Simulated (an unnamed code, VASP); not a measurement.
**BaH2 in VASP and in the unnamed code**

```
Ba H
1.0
     4.46203    0.00000    0.00000
    -2.23101    3.86423    0.00000
     0.00000    0.00000    6.05529
Ba H
2 4
Direct
  0.66667 0.33333 0.75000
  0.33333 0.66667 0.25000
  0.33333 0.66667 0.75000
  0.66667 0.33333 0.25000
  0.00000 0.00000 0.50000
  0.00000 0.00000 0.00000
```

Alike in both runs: task relaxation of cell and atoms; functional PBEsol; k mesh 9 × 9 × 6; occupations gaussian, width 0.02 eV; no spin polarisation.

|  | VASP | unnamed code |
| --- | --- | --- |
| version | VASP 6.6.1 | unnamed code |
| potentials or method | VASP PAW PBE potentials, release 64 (Ba_sv, H) | scalar-relativistic, plane waves, PAW |
| plane-wave cutoff (eV) | 600 | 420 |
| valence electrons in the cell | 24 | 24 |

|  | VASP | unnamed code | unnamed code less VASP |
| --- | --- | --- | --- |
| gap on the k mesh at the Fermi level, each at its own relaxed structure (eV) | 1.51 | 1.69 | +0.178 |
| relaxed volume (Å³/atom) | 16.43 | 16.08 | -0.348 |
| relaxed length of the cell vector where the two differ most in proportion (Å) | 5.856 | 5.796 | -0.0607 |

VASP's potentials were made for PBE, not for PBEsol.

Neither program's run includes spin-orbit coupling.

How long it took:

- unnamed code: 37 s of wall time on 2 threads of an Intel Xeon at 2.5 GHz (Skylake/Cascade Lake), started by `dft run input.yaml --threads 2 --pin off --max-ram 5120MiB --backend cpu --events-out ev --progress --plain --runs-dir out`.

Each time is that of a single run on a host shared with other jobs, which can slow it. The unnamed code's time covers its whole relaxation, of 6 steps. The unnamed code was a development build.
